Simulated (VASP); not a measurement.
# AlNi (Pm-3m) in VASP: single point with PBE

Aim: the single point of AlNi with PBE.

Program: VASP 6.6.1. These are calculated values, not measurements. Logs are shortened: lines on timing, memory, paths and dates and some standing lists are left out, and cuts for length are marked.

**1. The cell of the first run**

It takes space group Pm-3m (No. 221, cubic). Conventional cell: a = 2.893 Å, b = 2.893 Å, c = 2.893 Å, α = 90.00°, β = 90.00°, γ = 90.00°. Within 3.3 Å of Ni (site symmetry m-3m) lie 8 Al at 2.51 Å and 6 Ni at 2.89 Å. Al (site symmetry m-3m) has 8 Ni at 2.51 Å and 6 Al at 2.89 Å within 3.3 Å.

**2. Single point, PBE**

Input file INCAR:

```
SYSTEM = AlNi
  ALGO = Normal
  EDIFF = 1E-6
  ENCUT = 600
  GGA = PE
  GGA_COMPAT = .FALSE.
  ISIF = 2
  ISMEAR = 0
  LASPH = .TRUE.
  LCHARG = .FALSE.
  LREAL = .FALSE.
  LWAVE = .FALSE.
  NBANDS = 14
  NELM = 120
  PREC = Accurate
  SIGMA = 0.1
```

Input file KPOINTS:

```
k-points
0
G
  14 14 14
  0 0 0
```

Input file POSCAR:

```
AlNi
1.0
    2.8927692232      0.0000000000      0.0000000000
    0.0000000000      2.8927692232      0.0000000000
    0.0000000000      0.0000000000      2.8927692232
Ni Al
1 1
Direct
    0.0000000000      0.0000000000      0.0000000000
    0.5000000000      0.5000000000      0.5000000000
```

Potentials or basis: VASP PAW PBE potentials, release 64 (Ni, Al).

On the command line:

```console
cat potpaw_PBE.64/Ni/POTCAR potpaw_PBE.64/Al/POTCAR > POTCAR
mpirun -np 1 vasp_std > vasp.out
```

OUTCAR:

```text
SYSTEM = AlNi
   EDIFF = 1E-6
   ENCUT = 600
   GGA = PE
   ISIF = 2
   ISMEAR = 0
   LASPH = .TRUE.
   LREAL = .FALSE.
   NELM = 120
   PREC = Accurate

 ion  position               nearest neighbor table
   1  0.000  0.000  0.000-   2 2.51   2 2.51   2 2.51   2 2.51   2 2.51   2 2.51   2 2.51   2 2.51

   2  0.500  0.500  0.500-   1 2.51   1 2.51   1 2.51   1 2.51   1 2.51   1 2.51   1 2.51   1 2.51

  LATTYP: Found a simple cubic cell.
 ALAT       =     2.8927692232

  Lattice vectors:

 A1 = (   2.8927692232,   0.0000000000,   0.0000000000)
 A2 = (   0.0000000000,   2.8927692232,   0.0000000000)
 A3 = (   0.0000000000,   0.0000000000,   2.8927692232)

Analysis of symmetry for initial positions (statically):
=====================================================================
 Subroutine PRICEL returns:
 Original cell was already a primitive cell.

 Routine SETGRP: Setting up the symmetry group for a
 simple cubic supercell.

 Subroutine GETGRP returns: Found 48 space group operations
 (whereof 48 operations were pure point group operations)
 out of a pool of 48 trial point group operations.

The static configuration has the point symmetry O_h .

Analysis of symmetry for dynamics (positions and initial velocities):
=====================================================================
 Subroutine PRICEL returns:
 Original cell was already a primitive cell.

 Routine SETGRP: Setting up the symmetry group for a
 simple cubic supercell.

 Subroutine GETGRP returns: Found 48 space group operations
 (whereof 48 operations were pure point group operations)
 out of a pool of 48 trial point group operations.

The dynamic configuration has the point symmetry O_h .

 Subroutine INISYM returns: Found 48 space group operations
 (whereof 48 operations are pure point group operations),
 and found     1 'primitive' translations

----------------------------------------------------------------------------------------

                                     Primitive cell

  volume of cell :      24.2070

  direct lattice vectors                    reciprocal lattice vectors
     2.892769223  0.000000000  0.000000000     0.345689519  0.000000000  0.000000000
     0.000000000  2.892769223  0.000000000     0.000000000  0.345689519  0.000000000
     0.000000000  0.000000000  2.892769223     0.000000000  0.000000000  0.345689519

  length of vectors
     2.892769223  2.892769223  2.892769223     0.345689519  0.345689519  0.345689519

  position of ions in fractional coordinates (direct lattice)
[... 91 lines left out ...]
   NUPDOWN=      -1.0000    fix difference up-down
   EMIN   =  10.00;   EMAX   =-10.00  energy-range for DOS
   EFERMI =   0.00;   METHOD = LEGACY
   ISMEAR =     0;   SIGMA  =   0.10  broadening in eV -4-tet -1-fermi 0-gaus
   EFERMI_NEDOS =   21; number of points for ismear=-14 and -15
   IALGO  =     38    algorithm
   IMIX   =      4    mixing-type and parameters
     AMIX     =   0.40;   BMIX     =  1.00
     AMIX_MAG =   1.60;   BMIX_MAG =  1.00
  volume/ion in A,a.u.               =      12.10        81.68
  Fermi-wavevector in a.u.,A,eV,Ry     =   1.330686  2.514631 24.092169  1.770724
  Thomas-Fermi vector in A             =   2.459754
   LORBIT       =      0    0 simple, 1 ext, 2 COOP (PROOUT), +10 PAW based schemes
   GGA     = PE    functional components
   LHFCALC =     F    Hartree Fock is set to
   AEXX    =    0.0000 exact exchange contribution
   IVDW    =     0    specifies the selected vdW correction
   LEPSILON=     F    determine dielectric tensor
   LRPA    =     F    only Hartree local field effects (RPA)
 non-spin polarized calculation
 Gauss-broadening in eV      SIGMA  =   0.10
  energy-cutoff  :      600.00
  volume of cell :       24.21
 maximum number of plane-waves:       840
 NGX is ok and might be reduce to    24

 number of electron      13.0000013 magnetization

 Free energy of the ion-electron system (eV)
  ---------------------------------------------------
  ext. energy  EPLUGINS =         0.00000000
  ---------------------------------------------------
  free energy    TOTEN  =       -10.53936593 eV

  energy without entropy =      -10.53423378  energy(sigma->0) =      -10.53679986

 E-fermi :   9.8349     XC(G=0): -11.9896

 val. band max:        9.8243264708   @ k =   0.3571   0.1429   0.1429
 cond. band min:       9.8693690903   @ k =   0.3571   0.2857   0.0714
 fundamental gap:      0.0450426195
 Fermi energy:         9.8348795423

 k-point     1 :       0.0000    0.0000    0.0000
  band No.  band energies     occupation
      1      -1.1836      2.00000
      2       6.6978      2.00000
      3       6.6978      2.00000
      4       8.3493      2.00000
      5       8.3493      2.00000
      6       8.3493      2.00000
      7      15.3132      0.00000
      8      15.3132      0.00000
      9      15.3132      0.00000
     10      17.9505      0.00000
     11      17.9505      0.00000
     12      23.3888      0.00000
     13      30.6499      0.00000
     14      30.6499      0.00000
[... 377 lines left out ...]
      1       1.8280      2.00000
      2       5.6784      2.00000
      3       7.0644      2.00000
      4       7.5874      2.00000
      5       7.8311      2.00000
      6       8.1628      2.00000
      7       9.7561      1.73463
      8      13.5583      0.00000
      9      17.6394      0.00000
     10      18.9227      0.00000
     11      21.3114      0.00000
     12      23.5881      0.00000
     13      25.8356      0.00000
     14      27.3109      0.00000

 [... further k-points ...]

------------------------ aborting loop because EDIFF is reached ----------------------------------------

  FORCE on cell =-STRESS in cart. coord.  units (eV):
  Direction    XX          YY          ZZ          XY          YZ          ZX
  --------------------------------------------------------------------------------------
  -------------------------------------------------------------------------------------
  Total       -0.0001227     -0.0001227     -0.0001227      0.0000000     -0.0000000      0.0000000
  in kB       -0.0081192     -0.0081192     -0.0081192      0.0000000     -0.0000000      0.0000000
  external PRESSURE =      -0.0081192 kB  Pullay stress =       0.0000000 kB

 VOLUME and BASIS-vectors are now :
 -----------------------------------------------------------------------------
  energy-cutoff  :      600.00
  volume of cell :       24.21
      direct lattice vectors                 reciprocal lattice vectors
     2.892769223  0.000000000  0.000000000     0.345689519  0.000000000  0.000000000
     0.000000000  2.892769223  0.000000000     0.000000000  0.345689519  0.000000000
     0.000000000  0.000000000  2.892769223     0.000000000  0.000000000  0.345689519

 POSITION                                       TOTAL-FORCE (eV/Angst)
 -----------------------------------------------------------------------------------
      0.00000      0.00000      0.00000         0.000000      0.000000      0.000000
      1.44638      1.44638      1.44638         0.000000      0.000000      0.000000
 -----------------------------------------------------------------------------------
    total drift:                                0.000000      0.000000      0.000000

  FREE ENERGIE OF THE ION-ELECTRON SYSTEM (eV)
  ---------------------------------------------------
  free  energy   TOTEN  =       -10.5393659323 eV

  energy  without entropy=      -10.5342337801  energy(sigma->0) =      -10.53679986
```

stdout:

```text
POSCAR found type information on POSCAR NiAl
 POSCAR found :  2 types and       2 ions
 scaLAPACK will be used
 LDA part: xc-table for (Slater+PW92), standard interpolation
 POSCAR, INCAR and KPOINTS ok, starting setup
 FFT: planning ... GRIDC
 FFT: planning ... GRID_SOFT
 FFT: planning ... GRID
 WAVECAR not read
 entering main loop
```

It took 35 s on 1 thread of Intel Xeon (Emerald Rapids), shared host; peak memory 0.18 GiB.

Results:

```yaml
Free_energy: -10.5394 eV
Pressure: 0.0 GPa
Band_gap_on_the_k_mesh: zero (an odd number of electrons rules out a gap without spin polarisation)
```

Spin polarisation is off, so any magnetic state and its effect on volume and gap are missing.

The gap in the log of VASP goes by the Fermi energy; the results here count the filled bands.